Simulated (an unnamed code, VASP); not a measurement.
## Ti3Al: VASP beside the unnamed code

```
CELL_PARAMETERS angstrom
2.92754 0.00000 0.00000
-1.46377 2.53533 0.00000
0.00000 0.00000 9.22636
ATOMIC_POSITIONS crystal
Ti 0.35222 0.68057 0.25483
Ti 0.34791 0.69140 0.74630
Ti 0.65209 0.34189 0.00035
Al 0.66040 0.32153 0.50111
```

Change from the starting cell: atoms moved at random, drawn with an rms of 0.05 Å.

Alike in both runs: task single point; functional PBEsol; k mesh 10 × 10 × 3; occupations fermi-dirac, width 0.05 eV; no spin polarisation.

```csv
,VASP,unnamed code
version,VASP 6.6.1,unnamed code
potentials or method,"VASP PAW PBE potentials, release 64 (Ti_sv, Al)",unnamed-code PAW
plane-wave cutoff (eV),520,420
valence electrons in the cell,39,39
```

|  | VASP | unnamed code | unnamed code less VASP |
| --- | --- | --- | --- |
| gap on the k mesh at the Fermi level (eV) | none | none | - |
| pressure (GPa) | -3.5 | -3.4 | +0.10 |
| traceless stress, the component that is largest in VASP (GPa) | -0.96 | -0.94 | +0.019 |
| rms of the force components (eV/Å) | 0.200 | 0.196 | -0.0038 |

VASP's potentials were made for PBE, not for PBEsol. Atom by atom the forces differ by 0.004 eV/Å (rms over components). A gap of «none» marks a metal or a gap that the smearing closes.

How long it took:

|  | VASP | unnamed code |
| --- | --- | --- |
| wall time | not given | 11 s |
| run on | 1 core | 2 threads |
| processor | Intel Xeon Platinum 8488C (Sapphire Rapids) | Arm Neoverse V1 |
| launch command | `mpirun -np 1 vasp_std > vasp.out` | `dft run input.yaml --threads 2 --pin off --max-ram 5632MiB --backend cpu --events-out ev --progress --plain --runs-dir out` |

Each run was timed once on a shared host, so it is rough. A time includes anything else that the run computed. The unnamed code was a development build.
